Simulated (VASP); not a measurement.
# Li3SiN2 (P4/mmm) in VASP: further runs, part 2 of 2

VASP 6.6.1. Earlier steps stand in the parts before.

## (3) Relaxation of cell and atoms, PBE

INCAR reads:

```
SYSTEM = Li3SiN2
ALGO = Normal
EDIFF = 1E-6
EDIFFG = -0.01
ENCUT = 600
GGA = PE
IBRION = 2
ISIF = 3
ISMEAR = 0
LASPH = .True.
LCHARG = .False.
LREAL = .False.
LWAVE = .False.
NELM = 60
NSW = 100
PREC = Accurate
SIGMA = 0.1
```

KPOINTS reads:

```
k-points
0
Gamma
  10 10 10
  0 0 0
```

POSCAR reads:

```
Li3SiN2
1.0
    4.2422531865      0.0000000000      0.0000000000
    0.0000000000      4.2422531865      0.0000000000
    0.0000000000      0.0000000000      3.5549586123
Li Si N
3 1 2
Direct
    0.5000000000      0.5000000000      0.5000000000
    0.0000000000      0.5000000000      0.5000000000
    0.5000000000      0.0000000000      0.5000000000
    0.0000000000      0.0000000000      0.0000000000
    0.0000000000      0.0000000000      0.5000000000
    0.5000000000      0.5000000000      0.0000000000
```

Potentials or basis: VASP PAW PBE potentials, release 64 (Li_sv, Si, N).

Command:

```sh
cat potpaw_PBE.64/Li_sv/POTCAR potpaw_PBE.64/Si/POTCAR potpaw_PBE.64/N/POTCAR > POTCAR
mpirun -np 1 vasp_std > vasp.out
```

OUTCAR:

```text
SYSTEM = Li3SiN2
   EDIFF = 1E-6
   EDIFFG = -0.01
   ENCUT = 600
   GGA = PE
   IBRION = 2
   ISIF = 3
   ISMEAR = 0
   LASPH = .True.
   LREAL = .False.
   NELM = 60
   NSW = 100
   PREC = Accurate

 ion  position               nearest neighbor table
   1  0.500  0.500  0.500-   6 1.78   6 1.78   2 2.12   3 2.12   3 2.12   2 2.12
   2  0.000  0.500  0.500-   1 2.12   5 2.12   5 2.12   1 2.12   4 2.77   4 2.77   4 2.77   4 2.77

   3  0.500  0.000  0.500-   1 2.12   5 2.12   1 2.12   5 2.12   4 2.77   4 2.77   4 2.77   4 2.77

   4  0.000  0.000  0.000-   5 1.78   5 1.78   2 2.77   2 2.77   3 2.77   3 2.77   2 2.77   2 2.77
                             3 2.77   3 2.77
   5  0.000  0.000  0.500-   4 1.78   4 1.78   2 2.12   3 2.12   2 2.12   3 2.12
   6  0.500  0.500  0.000-   1 1.78   1 1.78

  LATTYP: Found a simple tetragonal cell.
 ALAT       =     4.2422531865
 C/A-ratio  =     0.8379883180

  Lattice vectors:

 A1 = (   4.2422531865,   0.0000000000,   0.0000000000)
 A2 = (   0.0000000000,   4.2422531865,   0.0000000000)
 A3 = (   0.0000000000,   0.0000000000,   3.5549586123)

Analysis of symmetry for initial positions (statically):
=====================================================================
 Subroutine PRICEL returns:
 Original cell was already a primitive cell.

 Routine SETGRP: Setting up the symmetry group for a
 simple tetragonal supercell.

 Subroutine GETGRP returns: Found 16 space group operations
 (whereof 16 operations were pure point group operations)
 out of a pool of 16 trial point group operations.

The static configuration has the point symmetry D_4h.

Analysis of symmetry for dynamics (positions and initial velocities):
=====================================================================
 Subroutine PRICEL returns:
 Original cell was already a primitive cell.

 Routine SETGRP: Setting up the symmetry group for a
 simple tetragonal supercell.
[... 202 lines left out ...]

 number of electron      23.0000024 magnetization

 Free energy of the ion-electron system (eV)
  ---------------------------------------------------
  ext. energy  EPLUGINS =         0.00000000
  ---------------------------------------------------
  free energy    TOTEN  =       -26.67822430 eV

  energy without entropy =      -26.67142526  energy(sigma->0) =      -26.67482478

 E-fermi :   4.7380     XC(G=0):  -9.8045

 val. band max:        4.7143368672   @ k =   0.2000   0.2000   0.2000
 cond. band min:       4.7382949628   @ k =   0.3000   0.0000   0.3000
 fundamental gap:      0.0239580956
 Fermi energy:         4.7380390177

 k-point     1 :       0.0000    0.0000    0.0000
  band No.  band energies     occupation
      1     -41.9413      2.00000
      2     -41.9096      2.00000
      3     -40.3778      2.00000
      4     -11.8891      2.00000
      5      -7.4024      2.00000
      6      -2.4794      2.00000
      7      -0.8390      2.00000
      8      -0.8390      2.00000
      9       1.6972      2.00000
     10       2.7646      2.00000
     11       3.6079      2.00000
     12       3.6079      2.00000
     13       8.3011      0.00000
     14       9.3459      0.00000
[... 401 lines left out ...]
      2     -41.9114      2.00000
      3     -40.3801      2.00000
      4     -11.8255      2.00000
      5      -7.4723      2.00000
      6      -2.8730      2.00000
      7      -0.6309      2.00000
      8      -0.6255      2.00000
      9       1.6091      2.00000
     10       2.8179      2.00000
     11       3.3534      2.00000
     12       4.1453      2.00000
     13       7.7607      0.00000
     14       8.5996      0.00000
     15       9.2422      0.00000

 [... further k-points ...]

------------------------ aborting loop because EDIFF is reached ----------------------------------------

  FORCE on cell =-STRESS in cart. coord.  units (eV):
  Direction    XX          YY          ZZ          XY          YZ          ZX
  --------------------------------------------------------------------------------------
  -------------------------------------------------------------------------------------
  Total       -0.0580374     -0.0580374      0.0302082      0.0000000     -0.0000000      0.0000000
  in kB       -1.4561037     -1.4561037      0.7578943      0.0000000     -0.0000000      0.0000000
  external PRESSURE =      -0.7181044 kB  Pullay stress =       0.0000000 kB

 VOLUME and BASIS-vectors are now :
 -----------------------------------------------------------------------------
  energy-cutoff  :      600.00
  volume of cell :       63.86
      direct lattice vectors                 reciprocal lattice vectors
     4.239281290  0.000000000 -0.000000000     0.235889041 -0.000000000 -0.000000000
     0.000000000  4.239281290 -0.000000000    -0.000000000  0.235889041 -0.000000000
     0.000000000  0.000000000  3.553380134     0.000000000  0.000000000  0.281422185

 POSITION                                       TOTAL-FORCE (eV/Angst)
 -----------------------------------------------------------------------------------
      2.11964      2.11964      1.77669         0.000000     -0.000000      0.000000
      0.00000      2.11964      1.77669        -0.000000      0.000000      0.000000
      2.11964      0.00000      1.77669         0.000000     -0.000000      0.000000
      0.00000      0.00000      0.00000        -0.000000     -0.000000      0.000000
      0.00000      0.00000      1.77669        -0.000000     -0.000000      0.000000
      2.11964      2.11964     -0.00000         0.000000      0.000000      0.000000
 -----------------------------------------------------------------------------------
    total drift:                                0.000000      0.000000      0.000000

  FREE ENERGIE OF THE ION-ELECTRON SYSTEM (eV)
  ---------------------------------------------------
  free  energy   TOTEN  =       -26.6782243046 eV

  energy  without entropy=      -26.6714252629  energy(sigma->0) =      -26.67482478

 reached required accuracy - stopping structural energy minimisation
```

OSZICAR:

```text
N       E                     dE             d eps       ncg     rms          rms(c)
DAV:   1     0.136236712261E+03    0.13624E+03   -0.11926E+04  3780   0.169E+03
[... 15 lines left out ...]
       N       E                     dE             d eps       ncg     rms          rms(c)
DAV:   1    -0.266784671504E+02   -0.34861E-03   -0.57512E-03  4256   0.625E-01    0.112E-01
DAV:   2    -0.266782754906E+02    0.19166E-03   -0.21388E-03  5279   0.271E-01    0.545E-02
DAV:   3    -0.266782394613E+02    0.36029E-04   -0.47147E-04  5154   0.107E-01    0.350E-02
DAV:   4    -0.266782271575E+02    0.12304E-04   -0.56084E-05  4900   0.433E-02    0.186E-02
DAV:   5    -0.266782241056E+02    0.30519E-05   -0.10831E-05  5286   0.219E-02    0.354E-03
DAV:   6    -0.266782243046E+02   -0.19902E-06   -0.28916E-06  4062   0.136E-02
   2 F= -.26678224E+02 E0= -.26674825E+02  d E =-.105814E-03
```

CONTCAR:

```text
Li3SiN2
   1.00000000000000
     4.2392812902655628    0.0000000000000000   -0.0000000000000000
     0.0000000000000000    4.2392812902655628   -0.0000000000000000
     0.0000000000000000    0.0000000000000000    3.5533801335089015
  Li              Si              N
     3     1     2
Direct
     0.5000000000000000    0.5000000000000000    0.5000000000000000
     0.0000000000000000    0.5000000000000000    0.5000000000000000
     0.5000000000000000    0.0000000000000000    0.5000000000000000
     0.0000000000000000    0.0000000000000000    0.0000000000000000
     0.0000000000000000    0.0000000000000000    0.5000000000000000
     0.5000000000000000    0.5000000000000000    0.0000000000000000

  0.00000000E+00  0.00000000E+00  0.00000000E+00
  0.00000000E+00  0.00000000E+00  0.00000000E+00
  0.00000000E+00  0.00000000E+00  0.00000000E+00
  0.00000000E+00  0.00000000E+00  0.00000000E+00
  0.00000000E+00  0.00000000E+00  0.00000000E+00
  0.00000000E+00  0.00000000E+00  0.00000000E+00
```

Run time: 62 s. Hardware: 1 thread of Intel Xeon Platinum 8559C (Emerald Rapids), shared host; peak memory 0.27 GiB.

What came out:

| Item | Value |
| --- | --- |
| Free energy | -26.6782 eV |
| Relaxed volume | 10.64 Å³/atom |
| Relaxed cell | a = 4.239 Å, b = 4.239 Å, c = 3.553 Å, α = 90.00°, β = 90.00°, γ = 90.00° |
| Space group after relaxing (to 0.1 Å) | P4/mmm (No. 123) |
| Energy gained by relaxing | 0.0 meV/atom |
| Ionic steps | 2 |
| Pressure after relaxing | -0.1 GPa |
| Band gap on the k mesh | zero (an odd number of electrons rules out a gap without spin polarisation) |

Step by step:
```csv
step,energy change (eV),largest force (eV/Å),pressure (GPa),volume (Å³)
1,0.0000,0.0000,-0.19,63.98
2,-0.0001,0.0000,-0.07,63.86
```

Final structure:
```xyz
6
Lattice="4.2393 0.0000 0.0000 0.0000 4.2393 0.0000 0.0000 0.0000 3.5534" Properties=species:S:1:pos:R:3 pbc="T T T"
Li    2.1196    2.1196    1.7767
Li    0.0000    2.1196    1.7767
Li    2.1196    0.0000    1.7767
Si    0.0000    0.0000    0.0000
N     0.0000    0.0000    1.7767
N     2.1196    2.1196    0.0000
```

Caveat: the cutoff is under 1.25 times the usual one of these potentials, so pressure, stress and relaxed cells hold a basis-set (Pulay) error; an odd number of electrons without spin polarisation forces a metal; a magnetic or distorted state may lie lower.

The gap in the log of VASP goes by the Fermi energy; the results here count the filled bands.